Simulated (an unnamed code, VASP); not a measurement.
# One calculation of Li, two programs

INCAR

```
SYSTEM = Li
PREC = Accurate
ENCUT = 520
EDIFF = 1E-6
ISMEAR = -1
SIGMA = 0.08
LREAL = .False.
LASPH = .True.
NELM = 80
ALGO = Normal
ISIF = 2
LWAVE = .False.
LCHARG = .False.
GGA = CA
NBANDS = 12
```

File KPOINTS:

```
Automatic mesh
0
Gamma
  12 12 12
  0 0 0
```

File POSCAR:

```
Li
1.0
    1.5400926188      0.8891728880      7.5373702775
   -1.5400926188      0.8891728880      7.5373702775
    0.0000000000     -1.7783457762      7.5373702775
Li
3
Direct
    0.0000000000      0.0000000000      0.0000000000
    0.2220000000      0.2220000000      0.2220000000
    0.7780000000      0.7780000000      0.7780000000
```

Input for the unnamed code:

```yaml
crystal:
  lattice:
    - [1.5400926188, 0.889172888, 7.5373702775]
    - [-1.5400926188, 0.889172888, 7.5373702775]
    - [0.0, -1.7783457762, 7.5373702775]
  atoms:
    - { symbol: Li, position: [0.0, 0.0, 0.0] }
    - { symbol: Li, position: [0.222, 0.222, 0.222] }
    - { symbol: Li, position: [0.778, 0.778, 0.778] }
kpoints:
  mp_grid: { grid: [12, 12, 12] }
  band_path:
    path:
      - [0.0, 0.0, 0.0]
      - [0.5, 0.5, 0.5]
      - [0.824055609, 0.175944391, 0.5]
      - [0.5, -0.175944391, 0.175944391]
      - [0.5, 0.0, 0.0]
      - [0.0, 0.0, 0.0]
      - [0.3379721955, -0.3379721955, 0.0]
      - [0.6620278045, 0.0, 0.3379721955]
      - [0.5, 0.0, 0.5]
    npoints: 5
scf:
  occupations: { method: fermi_dirac, width: 0.08 }
hamiltonian:
  xc: lda
  pseudopotentials: { kind: all_electron, lapw: { basis_error: 0.001 } }
output:
  forces: true
  stress: true
  eigenvalues: true
```

Change from the starting cell: volume scaled by 0.98.

Alike in both runs: task single point; functional LDA; k mesh 12 × 12 × 12; occupations fermi-dirac, width 0.08 eV; no spin polarisation.

```csv
,VASP,unnamed code
version,VASP 6.6.1,unnamed code
potentials or method,"VASP PAW LDA potentials, release 64 (Li_sv), cutoff 520 eV","all-electron LAPW, scalar-relativistic"
```

|  | VASP | unnamed code | unnamed code less VASP |
| --- | --- | --- | --- |
| rms of the force components (eV/Å) | 0.004 | 0.004 | -0.0001 |

LDA's correlation is that of Perdew and Zunger in VASP and of Perdew and Wang (1992) in the unnamed code. Atom by atom the forces differ by 0.000 eV/Å (rms over components). The unnamed code ran all-electron here, and VASP with PAW potentials.

Noted on VASP's run: the cutoff is under 1.25 times that of the potentials, so the pressure is a little rough.

Run times:

- unnamed code: 6 s of wall time on 1 thread of an Arm Neoverse V2, started by `dft run input.yaml --threads 1 --pin off --max-ram 4096MiB --backend cpu --events-out ev --progress --plain --runs-dir out`.

Each time is that of a single run on a host shared with other jobs, which can slow it. A run may also have computed things that aren't shown. The unnamed code was a development build. These times show the scale of the cost.
